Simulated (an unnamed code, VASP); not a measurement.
One calculation of CoH3, two programs

Contents of INCAR:

```
SYSTEM = CoH3
  PREC = Accurate
  ENCUT = 600
  EDIFF = 1E-6
  ISMEAR = 0
  SIGMA = 0.1
  LREAL = .False.
  LASPH = .True.
  NELM = 80
  ALGO = Fast
  ISIF = 3
  LWAVE = .False.
  LCHARG = .False.
  GGA = PE
  IBRION = 2
  NSW = 100
  EDIFFG = -0.01
```

KPOINTS

```
regular mesh
0
Gamma
  12 12 12
  0 0 0
```

POSCAR

```
CoH3
1.0
    4.3411326557      0.0000000000      0.0000000000
   -2.1705663278      3.7595311610      0.0000000000
    0.0000000000      0.0000000000      2.5229004619
Co H
2 6
Direct
    0.3333333333      0.6666666667      0.7500000000
    0.6666666667      0.3333333333      0.2500000000
    0.1902485945      0.3804971890      0.2500000000
    0.6195028110      0.8097514055      0.2500000000
    0.1902485945      0.8097514055      0.2500000000
    0.8097514055      0.6195028110      0.7500000000
    0.3804971890      0.1902485945      0.7500000000
    0.8097514055      0.1902485945      0.7500000000
```

Input for the unnamed code:

```yaml
crystal:
  lattice:
    - [4.3411326557, 0.0, 0.0]
    - [-2.1705663278, 3.759531161, 0.0]
    - [0.0, 0.0, 2.5229004619]
  atoms:
    - { symbol: Co, position: [0.3333333333, 0.6666666667, 0.75] }
    - { symbol: Co, position: [0.6666666667, 0.3333333333, 0.25] }
    - { symbol: H, position: [0.1902485945, 0.380497189, 0.25] }
    - { symbol: H, position: [0.619502811, 0.8097514055, 0.25] }
    - { symbol: H, position: [0.1902485945, 0.8097514055, 0.25] }
    - { symbol: H, position: [0.8097514055, 0.619502811, 0.75] }
    - { symbol: H, position: [0.380497189, 0.1902485945, 0.75] }
    - { symbol: H, position: [0.8097514055, 0.1902485945, 0.75] }
basis:
  ecutwfc: 420
kpoints:
  mp_grid: { grid: [12, 12, 12] }
hamiltonian:
  xc: pbe
scf:
  occupations: { method: gaussian, width: 0.1 }
output:
  forces: true
  stress: true
  eigenvalues: true
relax:
  adjacent_minimum: "off"
  f_tol: 0.01
  max_steps: 80
  cell: { stress_tol: 0.05 }
```

Change from the starting cell: species swapped into the Y3Er type (P6_3/mmc, No. 194).

Alike in both runs: task relaxation of cell and atoms; functional PBE; k mesh 12 × 12 × 12; occupations gaussian, width 0.1 eV; no spin polarisation.

```csv
,VASP,unnamed code
version,VASP 6.6.1,unnamed code
potentials or method,"VASP PAW PBE potentials, release 64 (Co, H)","scalar-relativistic, plane waves, PAW"
plane-wave cutoff (eV),600,420
valence electrons in the cell,24,40
```

The unnamed code gave:

| Item | Value |
| --- | --- |
| gap on the k mesh at the Fermi level, each at its own relaxed structure (eV) | none |
| relaxed volume (Å³/atom) | 5.09 |
| relaxed length of the cell vector where the two differ most in proportion (Å) | 4.322 |

Question: What did VASP give for the same quantities?

Answer: gap on the k mesh at the Fermi level, each at its own relaxed structure (eV): none; relaxed volume (Å³/atom): 5.05; relaxed length of the cell vector where the two differ most in proportion (Å): 4.302.

A gap of «none» marks a metal or a gap that the smearing closes. VASP's potentials hold 24 valence electrons a cell and the unnamed code's 40, so a difference there can come from the potentials and not from the codes.

Cost of the runs:

- unnamed code: 40 s of wall time on 1 thread of an Intel Xeon Platinum 8488C (Sapphire Rapids), started by `dft run input.yaml --threads 1 --pin off --max-ram 2560MiB --backend cpu --events-out ev --progress --plain --runs-dir out`.

Each run was timed once on a shared host, so it is rough. The unnamed code's time covers its whole relaxation, of 6 steps. The unnamed code was a development build. These times show the scale of the cost.
